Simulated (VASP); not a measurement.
# W (Im-3m) in VASP: single point with PBEsol+D3(BJ)

Aim: the single point of W with PBEsol+D3(BJ).

All numbers are computed with VASP 6.6.1; they aren't measurements. Logs are shortened: lines on timing, memory, paths and dates and some standing lists are left out, and cuts for length are marked.

**1. The cell of the first run**

It takes space group Im-3m (No. 229, cubic). The conventional cell has a = 3.130 Å, b = 3.130 Å, c = 3.130 Å, α = 90.00°, β = 90.00°, γ = 90.00°. W (site symmetry m-3m) has 14 W at 2.71 to 3.13 Å within 3.6 Å.

**2. Single point, PBEsol+D3(BJ)**

INCAR reads:

```
ALGO = Normal ; EDIFF = 1E-6
ENCUT = 500 ; GGA = PS
GGA_COMPAT = False ; ISIF = 2
ISMEAR = 0 ; IVDW = 12
LASPH = True ; LCHARG = False
LREAL = False ; LWAVE = False
NBANDS = 13 ; NELM = 120
PREC = Accurate ; SIGMA = 0.1
```

KPOINTS reads:

```
k-points
0
Gamma
  18 18 18
```

POSCAR reads:

```
W
1.0
   -1.5649337755      1.5649337755      1.5649337755
    1.5649337755     -1.5649337755      1.5649337755
    1.5649337755      1.5649337755     -1.5649337755
W
1
Direct
    0.0000000000      0.0000000000      0.0000000000
```

Potentials or basis: VASP PAW PBE potentials, release 64 (W_sv).

Started as:

```sh
$ cat potpaw_PBE.64/W_sv/POTCAR > POTCAR
$ mpirun -np 1 vasp_std > vasp.out
```

OUTCAR:

```text
EDIFF = 1E-6
   ENCUT = 500
   GGA = PS
   ISIF = 2
   ISMEAR = 0
   IVDW = 12
   LASPH = True
   LREAL = False
   NELM = 120
   PREC = Accurate
 IVDW          = 12

 ion  position               nearest neighbor table
   1  0.000  0.000  0.000-

  LATTYP: Found a body centered cubic cell.
 ALAT       =     3.1298675510

  Lattice vectors:

 A1 = (  -1.5649337755,   1.5649337755,   1.5649337755)
 A2 = (   1.5649337755,  -1.5649337755,   1.5649337755)
 A3 = (   1.5649337755,   1.5649337755,  -1.5649337755)

Analysis of symmetry for initial positions (statically):
=====================================================================
 Subroutine PRICEL returns:
 Original cell was already a primitive cell.

 Routine SETGRP: Setting up the symmetry group for a
 body centered cubic supercell.

 Subroutine GETGRP returns: Found 48 space group operations
 (whereof 48 operations were pure point group operations)
 out of a pool of 48 trial point group operations.

The static configuration has the point symmetry O_h .

Analysis of symmetry for dynamics (positions and initial velocities):
=====================================================================
 Subroutine PRICEL returns:
 Original cell was already a primitive cell.

 Routine SETGRP: Setting up the symmetry group for a
 body centered cubic supercell.

 Subroutine GETGRP returns: Found 48 space group operations
 (whereof 48 operations were pure point group operations)
 out of a pool of 48 trial point group operations.

The dynamic configuration has the point symmetry O_h .

 Subroutine INISYM returns: Found 48 space group operations
 (whereof 48 operations are pure point group operations),
 and found     1 'primitive' translations

----------------------------------------------------------------------------------------

                                     Primitive cell

  volume of cell :      15.3302

  direct lattice vectors                    reciprocal lattice vectors
    -1.564933775  1.564933775  1.564933775     0.000000000  0.319502338  0.319502338
     1.564933775 -1.564933775  1.564933775     0.319502338  0.000000000  0.319502338
     1.564933775  1.564933775 -1.564933775     0.319502338  0.319502338  0.000000000

  length of vectors
     2.710544810  2.710544810  2.710544810     0.451844540  0.451844540  0.451844540
[... 77 lines left out ...]
   ENCUT  =  500.0 eV  36.75 Ry    6.06 a.u.   4.94  4.94  4.94*2*pi/ulx,y,z
   NELM   =    120;   NELMIN=  2; NELMDL= -5     # of ELM steps
   EDIFF  = 0.1E-05   stopping-criterion for ELM
   LREAL  =      F    real-space projection
[... 7 lines left out ...]
   TEBEG  =    0.0;   TEEND  =   0.0 temperature during run
   PSTRESS=    0.0 pullay stress
   NELECT =      14.0000    total number of electrons
   NUPDOWN=      -1.0000    fix difference up-down
   EMIN   =  10.00;   EMAX   =-10.00  energy-range for DOS
   EFERMI =   0.00;   METHOD = LEGACY
   ISMEAR =     0;   SIGMA  =   0.10  broadening in eV -4-tet -1-fermi 0-gaus
   EFERMI_NEDOS =   21; number of points for ismear=-14 and -15
   IALGO  =     38    algorithm
   IMIX   =      4    mixing-type and parameters
     AMIX     =   0.40;   BMIX     =  1.00
     AMIX_MAG =   1.60;   BMIX_MAG =  1.00
  volume/ion in A,a.u.               =      15.33       103.45
  Fermi-wavevector in a.u.,A,eV,Ry     =   1.588309  3.001468 34.323746  2.522724
  Thomas-Fermi vector in A             =   2.687332
   LORBIT       =      0    0 simple, 1 ext, 2 COOP (PROOUT), +10 PAW based schemes
   GGA     = PS    functional components
   LHFCALC =     F    Hartree Fock is set to
   AEXX    =    0.0000 exact exchange contribution
   IVDW    =    12    specifies the selected vdW correction
   LEPSILON=     F    determine dielectric tensor
   LRPA    =     F    only Hartree local field effects (RPA)
 non-spin polarized calculation
 Gauss-broadening in eV      SIGMA  =   0.10
  energy-cutoff  :      500.00
  volume of cell :       15.33
 maximum number of plane-waves:       402
   NGX =  9   NGY =  9   NGZ =  9

 number of electron      14.0000004 magnetization

 Free energy of the ion-electron system (eV)
  ---------------------------------------------------
  ext. energy  EPLUGINS =         0.00000000
  ---------------------------------------------------
  free energy    TOTEN  =       -13.79078580 eV

  energy without entropy =      -13.78735878  energy(sigma->0) =      -13.78907229

 E-fermi :  11.7527     XC(G=0): -13.9517

 val. band max:       11.7438234184   @ k =  -0.1667   0.1667   0.0556
 cond. band min:      11.7546275812   @ k =   0.5000   0.5000   0.2222
 fundamental gap:      0.0108041628
 Fermi energy:        11.7527408626

 k-point     1 :       0.0000    0.0000    0.0000
  band No.  band energies     occupation
      1     -62.3393      2.00000
      2     -25.8443      2.00000
      3     -25.8443      2.00000
      4     -25.8443      2.00000
      5       1.9267      2.00000
      6      10.4711      2.00000
      7      10.4711      2.00000
      8      10.4711      2.00000
      9      14.0799      0.00000
     10      14.0799      0.00000
     11      26.3805      0.00000
     12      26.3805      0.00000
     13      26.3805      0.00000
[... 354 lines left out ...]
  band No.  band energies     occupation
      1     -62.1829      2.00000
      2     -27.1994      2.00000
      3     -26.3510      2.00000
      4     -25.9178      2.00000
      5       5.7176      2.00000
      6       8.1890      2.00000
      7      11.2335      2.00000
      8      13.8673      0.00000
      9      15.2706      0.00000
     10      18.5139      0.00000
     11      23.1566      0.00000
     12      24.5299      0.00000
     13      29.1003      0.00000

 [... further k-points ...]

------------------------ aborting loop because EDIFF is reached ----------------------------------------

 Edisp (eV)   -0.76901

 E8    (eV) :    -0.5638

  FORCE on cell =-STRESS in cart. coord.  units (eV):
  Direction    XX          YY          ZZ          XY          YZ          ZX
  --------------------------------------------------------------------------------------
  -------------------------------------------------------------------------------------
  Total       0.06751     0.06751     0.06751     0.00000     0.00000    -0.00000
  in kB       7.05543     7.05543     7.05543     0.00000     0.00000    -0.00000
  external pressure =        7.06 kB  Pullay stress =        0.00 kB

 VOLUME and BASIS-vectors are now :
 -----------------------------------------------------------------------------
  energy-cutoff  :      500.00
  volume of cell :       15.33
      direct lattice vectors                 reciprocal lattice vectors
    -1.564933775  1.564933775  1.564933775     0.000000000  0.319502338  0.319502338
     1.564933775 -1.564933775  1.564933775     0.319502338  0.000000000  0.319502338
     1.564933775  1.564933775 -1.564933775     0.319502338  0.319502338  0.000000000

 POSITION                                       TOTAL-FORCE (eV/Angst)
 -----------------------------------------------------------------------------------
      0.00000      0.00000      0.00000        -0.000000     -0.000000      0.000000
 -----------------------------------------------------------------------------------
    total drift:                                0.000000      0.000000      0.000000

  FREE ENERGIE OF THE ION-ELECTRON SYSTEM (eV)
  ---------------------------------------------------
  free  energy   TOTEN  =       -14.5597908046 eV

  energy  without entropy=      -14.5563637859  energy(sigma->0) =      -14.55807730
```

Wall time 22 s (1 thread of Intel Xeon 8481C, shared host); peak memory 0.16 GiB.

What came out:

```yaml
Free_energy: -14.5598 eV
Pressure: 0.7 GPa
Band_gap_on_the_k_mesh: zero (bands 7 and 8 overlap by 6.72 eV)
Dispersion_energy_per_atom: -0.769 eV
```

Caveat: the PAW data sets were made with another functional, which shifts forces and pressure a little; spin-orbit coupling is left out, which moves the levels of the heavy elements.
